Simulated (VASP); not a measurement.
A run of VASP 6.6.1 is set up as follows.

Contents of INCAR:

```
SYSTEM = BaTe
ALGO     = Normal         ! electronic algorithm
EDIFF    = 1E-6           ! SCF threshold, eV
ENCUT    = 520            ! plane-wave cutoff, eV
GGA      = PE             ! functional
ISIF     = 2              ! what is computed and relaxed
ISMEAR   = -1             ! smearing method
LASPH    = .True.         ! aspherical terms in the spheres
LCHARG   = .False.        ! write CHGCAR
LREAL    = .False.        ! projectors in reciprocal space
LWAVE    = .False.        ! write WAVECAR
NBANDS   = 15             ! bands
NELM     = 100            ! most SCF steps
PREC     = Accurate       ! precision mode
SIGMA    = 0.02           ! smearing width, eV
```

Contents of KPOINTS:

```
k-points
0
Gamma
  6 6 6
  0 0 0
```

POSCAR

```
BaTe
1.0
    0.0000000000      3.5333946272      3.5333946272
    3.5333946272      0.0000000000      3.5333946272
    3.5333946272      3.5333946272      0.0000000000
Ba Te
1 1
Direct
    0.0000000000      0.0000000000      0.0000000000
    0.5000000000      0.5000000000      0.5000000000
```

Potentials or basis: VASP PAW PBE potentials, release 64 (Ba_sv, Te).

Launch:

```bash
$ cat potpaw_PBE.64/Ba_sv/POTCAR potpaw_PBE.64/Te/POTCAR > POTCAR
$ mpirun -np 1 vasp_std > vasp.out
```

(1) Predict the pressure.

(2) What does it give for the band gap on the k mesh?

Results:

(1) 0.3 GPa.

(2) 1.58 eV (least direct gap 1.96 eV).

Caveat: spin-orbit coupling is left out, which moves the levels of the heavy elements.

Run time: the PBE single point behind this (2 atoms in its input) took 28 s of wall time on one MPI rank of AMD EPYC 7R13 (Zen 3). The host was shared with other jobs, which can slow a run.
